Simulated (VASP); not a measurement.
# EuMg2Fe (P-3m1) in VASP: single point with PBE

Aim: the single point of EuMg2Fe with PBE.

All numbers are computed with VASP 6.6.1; they aren't measurements. Logs are shortened: lines on timing, memory, paths and dates and some standing lists are left out, and cuts for length are marked.

## Step 1: The cell of the first run

Symmetry: P-3m1, No. 164, trigonal system. Conventional cell: a = 4.842 Å, b = 4.842 Å, c = 5.138 Å, α = 90.00°, β = 90.00°, γ = 120.00°. Eu (site symmetry -3m) has 2 Fe at 2.57 Å within 3.4 Å. Within 3.4 Å of Fe (site symmetry -3m) lie 2 Eu at 2.57 Å and 6 Mg at 2.80 Å. Within 3.7 Å of Mg (site symmetry 3m) lie 3 Fe at 2.80 Å and 3 Mg at 2.80 Å.

## Step 2: Single point, PBE, collinear spin, ferromagnetic start

Input file INCAR:

```
  PREC = Accurate
  ENCUT = 520
  EDIFF = 1E-6
  ISMEAR = -1
  SIGMA = 0.05
  LREAL = False
  LASPH = True
  NELM = 150
  ALGO = Normal
  ISIF = 2
  LWAVE = False
  LCHARG = False
  ISPIN = 2
  MAGMOM = 8.5 4.5 0 0
  LORBIT = 11
  LMAXMIX = 6
  GGA = PE
  NBANDS = 26
```

Input file KPOINTS:

```
regular mesh
0
Gamma
  6 6 5
```

Input file POSCAR:

```
EuMg2Fe
1.0
    4.8417656924      0.0000000000      0.0000000000
   -2.4208828462      4.1930920888      0.0000000000
    0.0000000000      0.0000000000      5.1378410000
Eu Fe Mg
1 1 2
Direct
    0.0000000000      0.0000000000      0.5000000000
    0.0000000000      0.0000000000      0.0000000000
    0.3333333333      0.6666666667      0.0215600000
    0.6666666667      0.3333333333      0.9784400000
```

Potentials or basis: VASP PAW PBE potentials, release 64 (Eu, Fe, Mg).

Command:

```console
$ cat potpaw_PBE.64/Eu/POTCAR potpaw_PBE.64/Fe/POTCAR potpaw_PBE.64/Mg/POTCAR > POTCAR
$ mpirun -np 1 vasp_std > vasp.out
```

OUTCAR:

```text
PREC = Accurate
   ENCUT = 520
   EDIFF = 1E-6
   ISMEAR = -1
   LREAL = False
   LASPH = True
   NELM = 150
   ISIF = 2
   ISPIN = 2
   LORBIT = 11
   GGA = PE

 ion  position               nearest neighbor table
   1  0.000  0.000  0.500-   2 2.57   2 2.57
   2  0.000  0.000  0.000-   1 2.57   1 2.57   4 2.80   3 2.80   4 2.80   3 2.80   4 2.80   3 2.80

   3  0.333  0.667  0.022-   2 2.80   2 2.80   2 2.80   4 2.80   4 2.80   4 2.80
   4  0.667  0.333  0.978-   2 2.80   2 2.80   2 2.80   3 2.80   3 2.80   3 2.80

  LATTYP: Found a hexagonal cell.
 ALAT       =     4.8417656924
 C/A-ratio  =     1.0611502758

  Lattice vectors:

 A1 = (   4.8417656924,   0.0000000000,   0.0000000000)
 A2 = (  -2.4208828462,   4.1930920888,   0.0000000000)
 A3 = (   0.0000000000,   0.0000000000,   5.1378410000)

Analysis of symmetry for initial positions (statically):
=====================================================================
 Subroutine PRICEL returns:
 Original cell was already a primitive cell.

 Routine SETGRP: Setting up the symmetry group for a
 hexagonal supercell.

 Subroutine GETGRP returns: Found 12 space group operations
 (whereof 12 operations were pure point group operations)
 out of a pool of 24 trial point group operations.

The static configuration has the point symmetry D_3d.

Analysis of symmetry for dynamics (positions and initial velocities):
=====================================================================
 Subroutine PRICEL returns:
 Original cell was already a primitive cell.

 Routine SETGRP: Setting up the symmetry group for a
 hexagonal supercell.

 Subroutine GETGRP returns: Found 12 space group operations
 (whereof 12 operations were pure point group operations)
 out of a pool of 24 trial point group operations.

The dynamic configuration has the point symmetry D_3d.

Analysis of structural, dynamic, and magnetic symmetry:
=====================================================================
 Subroutine PRICEL returns:
 Original cell was already a primitive cell.

 Routine SETGRP: Setting up the symmetry group for a
 hexagonal supercell.

 Subroutine GETGRP returns: Found 12 space group operations
 (whereof 12 operations were pure point group operations)
 out of a pool of 24 trial point group operations.

The overall configuration has the point symmetry D_3d.

 Subroutine INISYM returns: Found 12 space group operations
 (whereof 12 operations are pure point group operations),
 and found     1 'primitive' translations

----------------------------------------------------------------------------------------

                                     Primitive cell

  volume of cell :     104.3083

  direct lattice vectors                    reciprocal lattice vectors
     4.841765692  0.000000000  0.000000000     0.206536223  0.119243744  0.000000000
    -2.420882846  4.193092089  0.000000000     0.000000000  0.238487488  0.000000000
     0.000000000  0.000000000  5.137841000     0.000000000  0.000000000  0.194634283

  length of vectors
     4.841765692  4.841765692  5.137841000     0.238487488  0.238487488  0.194634283

  position of ions in fractional coordinates (direct lattice)
     0.000000000  0.000000000  0.500000000
     0.000000000  0.000000000  0.000000000
     0.333333333  0.666666667  0.021560000
     0.666666667  0.333333333  0.978440000

  ion indices of the primitive-cell ions
   primitive index   ion index
                 1           1
                 2           2
                 3           3
                 4           4

----------------------------------------------------------------------------------------

 KPOINTS: regular mesh

Automatic generation of k-mesh.
 Grid dimensions read from file:
 generate k-points for:    6    6    5

 Generating k-lattice:

  Cartesian coordinates                     Fractional coordinates (reciprocal lattice)
     0.034422704  0.019873957  0.000000000     0.166666667  0.000000000  0.000000000
     0.000000000  0.039747915  0.000000000     0.000000000  0.166666667  0.000000000
     0.000000000  0.000000000  0.038926857     0.000000000  0.000000000  0.200000000

  Length of vectors
     0.039747915  0.039747915  0.038926857

  Shift w.r.t. Gamma in fractional coordinates (k-lattice)
     0.000000000  0.000000000  0.000000000

 Subroutine IBZKPT returns following result:
 ===========================================

 Found     27 irreducible k-points:

 Following reciprocal coordinates:
            Coordinates               Weight
  0.000000  0.000000  0.000000      1.000000
  0.166667 -0.000000  0.000000      6.000000
  0.333333  0.000000  0.000000      6.000000
  0.500000  0.000000  0.000000      3.000000
  0.166667  0.166667  0.000000      6.000000
  0.333333  0.166667  0.000000     12.000000
[... 16 lines left out ...]
  0.500000  0.000000  0.400000      6.000000
  0.166667  0.166667  0.400000     12.000000
 [... further k-points ...]
   k-points           NKPTS =     27   k-points in BZ     NKDIM =     27   number of bands    NBANDS=     26
   number of dos      NEDOS =    301   number of ions     NIONS =      4
   total plane-waves  NPLWV =  51840
   dimension x,y,z NGX =    36 NGY =   36 NGZ =   40
   dimension x,y,z NGXF=    72 NGYF=   72 NGZF=   80
   ions per type =               1   1   2
   NGX,Y,Z   is equivalent  to a cutoff of  12.36, 12.36, 12.94 a.u.
   NGXF,Y,Z  is equivalent  to a cutoff of  24.72, 24.72, 25.89 a.u.
 SYSTEM =  unknown system
   PREC   = accura    normal or accurate (medium, high low for compatibility)
   ISTART =      0    job   : 0-new  1-cont  2-samecut
   ICHARG =      2    charge: 1-file 2-atom 10-const
   ISPIN  =      2    spin polarized calculation?
   LNONCOLLINEAR =      F non collinear calculations
   LSORBIT =      F    spin-orbit coupling
   LASPH  =      T    aspherical Exc in radial PAW
   ENCUT  =  520.0 eV  38.22 Ry    6.18 a.u.   9.00  9.00  9.55*2*pi/ulx,y,z
   NELM   =    150;   NELMIN=  2; NELMDL= -5     # of ELM steps
   EDIFF  = 0.1E-05   stopping-criterion for ELM
   LREAL  =      F    real-space projection
   EDIFFG = 0.1E-04   stopping-criterion for IOM
   NSW    =      0    number of steps for IOM
   IBRION =     -1    ionic relax: 0-MD 1-quasi-New 2-CG
   NFREE  =      0    steps in history (QN), initial steepest desc. (CG)
   ISIF   =      2    stress and relaxation
   ISYM   =      2    0-nonsym 1-usesym 2-fastsym
   POTIM  = 0.5000    time-step for ionic-motion
   TEBEG  =    0.0;   TEEND  =   0.0 temperature during run
   PSTRESS=    0.0 pullay stress
   NELECT =      29.0000    total number of electrons
   NUPDOWN=      -1.0000    fix difference up-down
   EMIN   =  10.00;   EMAX   =-10.00  energy-range for DOS
   EFERMI =   0.00;   METHOD = LEGACY
   ISMEAR =    -1;   SIGMA  =   0.05  broadening in eV -4-tet -1-fermi 0-gaus
   EFERMI_NEDOS =   21; number of points for ismear=-14 and -15
   IALGO  =     38    algorithm
   IMIX   =      4    mixing-type and parameters
     AMIX     =   0.40;   BMIX     =  1.00
     AMIX_MAG =   1.60;   BMIX_MAG =  1.00
  volume/ion in A,a.u.               =      26.08       175.98
  Fermi-wavevector in a.u.,A,eV,Ry     =   1.068484  2.019141 15.533191  1.141657
  Thomas-Fermi vector in A             =   2.204133
   LORBIT       =     11    0 simple, 1 ext, 2 COOP (PROOUT), +10 PAW based schemes
   GGA     = PE    functional components
   LHFCALC =     F    Hartree Fock is set to
   AEXX    =    0.0000 exact exchange contribution
   IVDW    =     0    specifies the selected vdW correction
   LEPSILON=     F    determine dielectric tensor
   LRPA    =     F    only Hartree local field effects (RPA)
 spin polarized calculation
  energy-cutoff  :      520.00
  volume of cell :      104.31
 maximum number of plane-waves:      2830
   NGX = 17   NGY = 17   NGZ = 19

 number of electron      29.0000003 magnetization      10.8317976

 number of electron      29.0000003 magnetization       7.8268060

 Free energy of the ion-electron system (eV)
  ---------------------------------------------------
  ext. energy  EPLUGINS =         0.00000000
  ---------------------------------------------------
  free energy    TOTEN  =       -21.42802765 eV

  energy without entropy =      -21.37308055  energy(sigma->0) =      -21.40055410

 E-fermi :   2.0446     XC(G=0):  -8.8476

 val. band max:        2.0445847632   @ k =   0.5000   0.0000   0.2000
 cond. band min:       2.0485070527   @ k =   0.1667   0.1667   0.0000
 fundamental gap:      0.0039222895
 Fermi energy:         2.0446147048

 spin component 1

 k-point     1 :       0.0000    0.0000    0.0000
  band No.  band energies     occupation
      1     -39.2758      1.00000
      2     -18.1143      1.00000
      3     -17.9581      1.00000
      4     -17.9581      1.00000
      5      -3.7252      1.00000
      6       0.0708      1.00000
[... 18 lines left out ...]
     25       6.0726      0.00000
     26       6.0726      0.00000
[... 644 lines left out ...]
      4     -17.9672      1.00000
      5      -2.3624      1.00000
      6       0.0999      1.00000
[... 18 lines left out ...]
     25       6.4217      0.00000
     26       6.9333      0.00000

 [... further k-points ...]

 spin component 2

 k-point     1 :       0.0000    0.0000    0.0000
  band No.  band energies     occupation
      1     -36.2454      1.00000
      2     -16.0052      1.00000
      3     -15.7557      1.00000
      4     -15.7557      1.00000
      5      -3.5961      1.00000
      6       1.0968      1.00000
[... 18 lines left out ...]
     25       6.8927      0.00000
     26       7.0456      0.00000
[... 644 lines left out ...]
      4     -15.7684      1.00000
      5      -2.2571      1.00000
      6       0.4587      1.00000
[... 18 lines left out ...]
     25       7.1163      0.00000
     26       7.3903      0.00000

 [... further k-points ...]
[... 5 lines left out ...]
  --------------------------------------------------------------------------------------
  -------------------------------------------------------------------------------------
  Total       -0.7995600     -0.7995600     -1.2664209      0.0000000     -0.0000000      0.0000000
  in kB      -12.2812564    -12.2812564    -19.4522484      0.0000000     -0.0000000      0.0000000
  external PRESSURE =     -14.6715871 kB  Pullay stress =       0.0000000 kB

 VOLUME and BASIS-vectors are now :
 -----------------------------------------------------------------------------
  energy-cutoff  :      520.00
  volume of cell :      104.31
      direct lattice vectors                 reciprocal lattice vectors
     4.841765692  0.000000000  0.000000000     0.206536223  0.119243744  0.000000000
    -2.420882846  4.193092089  0.000000000     0.000000000  0.238487488  0.000000000
     0.000000000  0.000000000  5.137841000     0.000000000  0.000000000  0.194634283

 POSITION                                       TOTAL-FORCE (eV/Angst)
 -----------------------------------------------------------------------------------
      0.00000      0.00000      2.56892        -0.000000      0.000000      0.000000
      0.00000      0.00000      0.00000        -0.000000      0.000000      0.000000
     -0.00000      2.79539      0.11077         0.000000      0.000000     -0.062256
      2.42088      1.39770      5.02707        -0.000000     -0.000000      0.062256
 -----------------------------------------------------------------------------------
    total drift:                               -0.000000     -0.000000      0.000000

  FREE ENERGIE OF THE ION-ELECTRON SYSTEM (eV)
  ---------------------------------------------------
  free  energy   TOTEN  =       -21.4280276503 eV

  energy  without entropy=      -21.3730805463  energy(sigma->0) =      -21.40055410

 total charge

# of ion       s       p       d       f       tot
--------------------------------------------------
    1        2.061   5.696   0.484   6.561  14.802
    2        0.483   0.264   6.422   0.000   7.169
    3        0.223   0.143   0.016   0.000   0.382
    4        0.223   0.143   0.016   0.000   0.382
--------------------------------------------------
tot          2.991   6.247   6.936   6.561  22.734

 magnetization (x)

# of ion       s       p       d       f       tot
--------------------------------------------------
    1       -0.006  -0.097   0.082   6.510   6.489
    2        0.025   0.032   0.945   0.000   1.002
    3       -0.009  -0.005   0.001   0.000  -0.013
    4       -0.009  -0.005   0.001   0.000  -0.013
--------------------------------------------------
tot          0.000  -0.074   1.028   6.510   7.463
```

Run time: 5.4 min. Hardware: 1 thread of AMD EPYC 9R45 (Zen 5), shared host; peak memory 0.33 GiB.

What came out:

```yaml
Free_energy: -21.4280 eV
Pressure: -1.5 GPa
Largest_force: 0.062 eV/Å
Net_moment: 7.83 μB per cell
Site_moments: Eu +6.49; Fe +1.00; Mg -0.01 μB
Valence_electrons_inside_the_program's_atomic_spheres: Eu 14.80; Fe 7.17; Mg 0.38
```

Forces in eV/Å, atoms in the order of the input:
```
Eu   0.000  0.000  0.000
Fe   0.000  0.000  0.000
Mg   0.000  0.000 -0.062
Mg   0.000  0.000  0.062
```

Caveat: spin-orbit coupling is left out, which moves the levels of the heavy elements; without U or exact exchange the f levels are misplaced, which can close gaps and shift moments and volumes.
